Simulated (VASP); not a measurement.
Wanted: the native input for a VASP 6.6.1 run.

| Property | Result |
| --- | --- |
| Task | single point |
| Functional | revPBE |
| Potentials or basis | VASP PAW PBE potentials, release 64 (Mn_pv) |
| Cutoff | 500 eV |
| k mesh | 15 × 15 × 15 |
| Occupations | fermi-dirac, width 0.05 eV |
| Spin | collinear spin, ferromagnetic start |
| Starting moments | [0.55] μB |
| Dipole correction | no |
| Further INCAR settings | ALGO = Normal; EDIFF = 1e-06; NBANDS = 16 |

The structure of Mn lies in POSCAR:

```
Mn
1.0
    2.3330142002      0.0000000000      0.0000000000
    0.0000000000      2.3330142002      0.0000000000
    0.0000000000      0.0000000000      2.3330142002
Mn
1
Direct
    0.0000000000      0.0000000000      0.0000000000
```

This isn't the form of Mn at room conditions, which is a 58-atom cubic cell.

The input as run:

INCAR

```
SYSTEM = Mn
  ALGO = Normal
  EDIFF = 1E-6
  ENCUT = 500
  GGA = RE
  GGA_COMPAT = .False.
  ISIF = 2
  ISMEAR = -1
  ISPIN = 2
  LASPH = .True.
  LCHARG = .True.
  LELF = .True.
  LMAXMIX = 4
  LORBIT = 11
  LREAL = .False.
  LVHAR = .True.
  LWAVE = .False.
  MAGMOM = 0.55
  NBANDS = 16
  NELM = 200
  PREC = Accurate
  SIGMA = 0.05
```

KPOINTS

```
k-points
0
Gamma
  15 15 15
  0 0 0
```

Potentials or basis: VASP PAW PBE potentials, release 64 (Mn_pv).

Launch:

```bash
$ cat potpaw_PBE.64/Mn_pv/POTCAR > POTCAR
$ mpirun -np 1 vasp_std > vasp.out
```

Results of the run:

```yaml
Pressure: -6.2 GPa
Net_moment: 0.72 μB per cell
Site_moments: Mn +0.72 μB
Valence_electrons_inside_the_program's_atomic_spheres: Mn 11.89
```

Caveat: the cell stands under tension; the PAW data sets were made with another functional, which shifts forces and pressure a little.

Wall time 25 s on 1 thread of Intel Xeon 8481C (shared host), peak memory 0.15 GiB.
